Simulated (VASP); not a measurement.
# V (P-1) in VASP: a series of runs, part 2 of 2

VASP 6.6.1. Earlier steps stand in the parts before.

## (4) Single point, PBE, collinear spin, ferromagnetic start

The input, INCAR:

```
PREC = Accurate
ENCUT = 520
EDIFF = 1E-6
ISMEAR = -1
SIGMA = 0.05
LREAL = F
LASPH = T
NELM = 150
ALGO = Normal
ISIF = 2
LWAVE = F
LCHARG = F
ISPIN = 2
MAGMOM = 3
LORBIT = 11
NUPDOWN = 3.0
LMAXMIX = 4
GGA = PE
NBANDS = 16
```

The input, KPOINTS:

```
regular mesh
0
Gamma
  10 10 10
```

The input, POSCAR:

```
V
1.0
   -0.0756486300      2.0481251500      1.8548618400
    1.9021292400      0.0263380700      1.7528751400
    1.8823854000      1.9263946100      0.0460819200
V
1
Direct
    0.0000000000      0.0000000000      0.0000000000
```

Potentials or basis: VASP PAW PBE potentials, release 64 (V_sv).

Launch:

```
$ cat potpaw_PBE.64/V_sv/POTCAR > POTCAR
$ mpirun -np 1 vasp_std > vasp.out
```

OUTCAR:

```text
PREC = Accurate
   ENCUT = 520
   EDIFF = 1E-6
   ISMEAR = -1
   LREAL = F
   LASPH = T
   NELM = 150
   ISIF = 2
   ISPIN = 2
   LORBIT = 11
   NUPDOWN = 3.0
   GGA = PE

 ion  position               nearest neighbor table
   1  0.000  0.000  0.000-

  LATTYP: Found a triclinic cell.
 ALAT       =     7.4671740081
 B/A-ratio  =     1.0085986732
 C/A-ratio  =     0.8045037910
 COS(alpha) =     0.0139530322
 COS(beta)  =     0.5079664306
 COS(gamma) =     0.8674479337

  Lattice vectors:

 A1 = (  -1.8659682900,   1.7256498600,  -7.0213234200)
 A2 = (   1.9941949800,   1.6302573900,  -7.0772282000)
 A3 = (  -5.7622925100,   0.0690544000,  -1.6969703600)

Analysis of symmetry for initial positions (statically):
=====================================================================
 Subroutine PRICEL returns:
 Original cell was already a primitive cell.

 Routine SETGRP: Setting up the symmetry group for a
 triclinic supercell.

 Subroutine GETGRP returns: Found  2 space group operations
 (whereof  2 operations were pure point group operations)
 out of a pool of  2 trial point group operations.

[... 636 lines left out ...]
     15      36.4315      0.00000
     16      39.1380      0.00000

 [... further k-points ...]

 spin component 2

 k-point     1 :       0.0000    0.0000    0.0000
  band No.  band energies     occupation
      1     -51.9306      1.00000
      2     -25.3594      1.00000
      3     -25.2603      1.00000
      4     -25.2293      1.00000
      5       4.1919      1.00000
      6      11.3739      0.00000
[... 435 lines left out ...]
      5       8.3458      1.00000
      6      10.3951      0.00000
[... 8 lines left out ...]
     15      38.4212      0.00000
     16      41.3755      0.00000

 [... further k-points ...]

------------------------ aborting loop because EDIFF is reached ----------------------------------------

  FORCE on cell =-STRESS in cart. coord.  units (eV):
  Direction    XX          YY          ZZ          XY          YZ          ZX
  --------------------------------------------------------------------------------------
  -------------------------------------------------------------------------------------
  Total        3.4537899      3.3057280      4.1201197      0.5009836     -1.0750556      0.4823390
  in kB      408.7290827    391.2071146    487.5840188     59.2874953   -127.2244354     57.0810609
  external PRESSURE =     429.1734054 kB  Pullay stress =       0.0000000 kB

 VOLUME and BASIS-vectors are now :
 -----------------------------------------------------------------------------
  energy-cutoff  :      520.00
  volume of cell :       13.54
      direct lattice vectors                 reciprocal lattice vectors
    -0.075648630  2.048125150  1.854861840    -0.249326908  0.237244140  0.266991892
     1.902129240  0.026338070  1.752875140     0.256956904 -0.258156192  0.295533939
     1.882385400  1.926394610  0.046081920     0.261568922  0.270398206 -0.287903942

 POSITION                                       TOTAL-FORCE (eV/Angst)
 -----------------------------------------------------------------------------------
      0.00000      0.00000      0.00000         0.000000      0.000000     -0.000000
 -----------------------------------------------------------------------------------
    total drift:                                0.000000      0.000000      0.000000

  FREE ENERGIE OF THE ION-ELECTRON SYSTEM (eV)
  ---------------------------------------------------
  free  energy   TOTEN  =        -7.2911583593 eV

  energy  without entropy=       -7.2803676340  energy(sigma->0) =       -7.28576300

 total charge

# of ion       s       p       d       tot
------------------------------------------
    1        2.349   6.215   3.170  11.734

 magnetization (x)

# of ion       s       p       d       tot
------------------------------------------
    1        0.032   0.150   2.356   2.537
```

OSZICAR:

```text
N       E                     dE             d eps       ncg     rms          rms(c)
DAV:   1     0.971240846352E+02    0.97124E+02   -0.67693E+03 32584   0.937E+02
DAV:   2    -0.597461321699E+01   -0.10310E+03   -0.98775E+02 35592   0.273E+02
DAV:   3    -0.749063259939E+01   -0.15160E+01   -0.15142E+01 36664   0.363E+01
DAV:   4    -0.749651598849E+01   -0.58834E-02   -0.58833E-02 38608   0.236E+00
DAV:   5    -0.749656751530E+01   -0.51527E-04   -0.51526E-04 37080   0.206E-01    0.139E+01
DAV:   6    -0.721080091139E+01    0.28577E+00   -0.10638E+00 34216   0.114E+01    0.509E+00
DAV:   7    -0.726231460840E+01   -0.51514E-01   -0.16523E-01 33592   0.581E+00    0.143E+00
DAV:   8    -0.728825656900E+01   -0.25942E-01   -0.34109E-02 34264   0.229E+00    0.103E+00
DAV:   9    -0.729003227810E+01   -0.17757E-02   -0.20288E-03 37416   0.521E-01    0.497E-01
DAV:  10    -0.729112312842E+01   -0.10909E-02   -0.61613E-04 36480   0.285E-01    0.371E-02
DAV:  11    -0.729115648350E+01   -0.33355E-04   -0.63473E-05 34944   0.685E-02    0.179E-02
DAV:  12    -0.729115787156E+01   -0.13881E-05   -0.70116E-06 36936   0.266E-02    0.646E-03
DAV:  13    -0.729115835927E+01   -0.48771E-06   -0.48257E-07 27552   0.714E-03
   1 F= -.72911584E+01 E0= -.72857630E+01  d E =-.107907E-01  mag=     3.0000
```

Wall time 3.6 min (1 thread of Intel Xeon 8259CL, shared host); peak memory 0.27 GiB.

Results:

* Free energy: -7.2912 eV
* Pressure: 42.9 GPa
* Net moment: 3.00 μB per cell
* Site moments: V +2.54 μB
* Valence electrons inside the program's atomic spheres: V 11.73

Stress tensor (GPa, compression positive):
```
 40.87   5.93   5.71
  5.93  39.12 -12.72
  5.71 -12.72  48.76
```

Caveat: the stress differs along the axes, from 39 to 49 GPa; the total moment is fixed, so each spin has its own Fermi level and the state may be an excited one.

## (5) Single point, PBE, collinear spin, ferromagnetic start

The input, INCAR:

```
PREC     = Accurate       # precision mode
ENCUT    = 520            # plane-wave cutoff, eV
EDIFF    = 1E-7           # SCF threshold, eV
ISMEAR   = -1             # smearing method
SIGMA    = 0.05           # smearing width, eV
LREAL    = F              # projectors in reciprocal space
LASPH    = T              # aspherical terms in the spheres
NELM     = 150            # most SCF steps
ALGO     = Normal         # electronic algorithm
ISIF     = 2              # what is computed and relaxed
LWAVE    = F              # write WAVECAR
LCHARG   = F              # write CHGCAR
ISPIN    = 2              # spin polarisation
MAGMOM   = 2              # initial moments
LORBIT   = 11             # projections on sites
LMAXMIX  = 4              # l up to which the mixer works
GGA      = PE             # functional
NBANDS   = 16             # bands
```

The input, KPOINTS:

```
Automatic mesh
0
Gamma
  13 14 14
```

POSCAR is that of step 4.

Launch:

```
$ cat potpaw_PBE.64/V_sv/POTCAR > POTCAR
$ mpirun -np 1 vasp_std > vasp.out
```

Run time: 5.1 min. Hardware: 1 thread of Intel Xeon 8259CL, shared host; peak memory 0.48 GiB.

It converged, with:

```
Free energy                                           : -8.8037 eV
Pressure                                              : 3.5 GPa
Net moment                                            : 0.00 μB per cell
Valence electrons inside the program's atomic spheres : V 11.65
```

Stress tensor (GPa, compression positive):
```
 7.86  1.06  1.25
 1.06 10.56 -1.54
 1.25 -1.54 -7.98
```

Levels at points of the mesh, in eV from the Fermi level:
Spin up:
```
           k point  band 4  band 5  band 6  band 7  band 8  band 9  band 10  band 11
(0.00, 0.00, 0.00)  -37.14   -6.80   -0.41    0.19    0.99    1.70     2.51    17.75
(0.00, 0.50, 0.00)  -37.35   -3.29   -0.15    0.39    1.36    2.73     3.77     9.83
(0.00, 0.00, 0.50)  -37.33   -3.30   -0.69    0.80    1.52    3.14     3.62     9.98
(0.00, 0.50, 0.50)  -37.37   -3.48   -2.50    3.07    3.20    3.39     3.88    11.72
```
Spin down:
```csv
k point,band 4,band 5,band 6,band 7,band 8,band 9,band 10,band 11
"(0.00, 0.00, 0.00)",-37.14,-6.80,-0.41,0.19,0.99,1.70,2.51,17.75
"(0.00, 0.50, 0.00)",-37.35,-3.29,-0.15,0.39,1.36,2.73,3.77,9.83
"(0.00, 0.00, 0.50)",-37.33,-3.30,-0.69,0.80,1.52,3.14,3.62,9.98
"(0.00, 0.50, 0.50)",-37.37,-3.48,-2.50,3.07,3.20,3.39,3.88,11.72
```

Caveat: the stress differs along the axes, from -8 to 11 GPa; the moments typed at the start vanished in this run.

## (6) Summary

| fixed moment (μB) | k mesh | pressure (GPa) | moment (μB) |
| --- | --- | --- | --- |
| 2.0 | 10 × 10 × 10 | 20.7 | 2.00 |
| 2.5 | 10 × 10 × 10 | 30.6 | 2.50 |
| 3.0 | 10 × 10 × 10 | 42.9 | 3.00 |
| - | 13 × 14 × 14 | 3.5 | 0.00 |

Alike in all rows: task single point; level PBE; potentials or basis VASP PAW PBE potentials, release 64 (V_sv); spin collinear, ferromagnetic start; cell as given; cutoff (eV) 520; smearing fermi-dirac 0.05 eV.

Caveats: the total moment is fixed, so each spin has its own Fermi level and the state may be an excited one (at least some runs); the stress differs along the axes, from 18 to 24 GPa (at least some runs); the stress differs along the axes, from 27 to 35 GPa (at least some runs); the stress differs along the axes, from 39 to 49 GPa (at least some runs); the stress differs along the axes, from -8 to 11 GPa (at least some runs); the moments typed at the start vanished in this run (at least some runs).

Absolute energies hang on the potentials; compare differences alone.
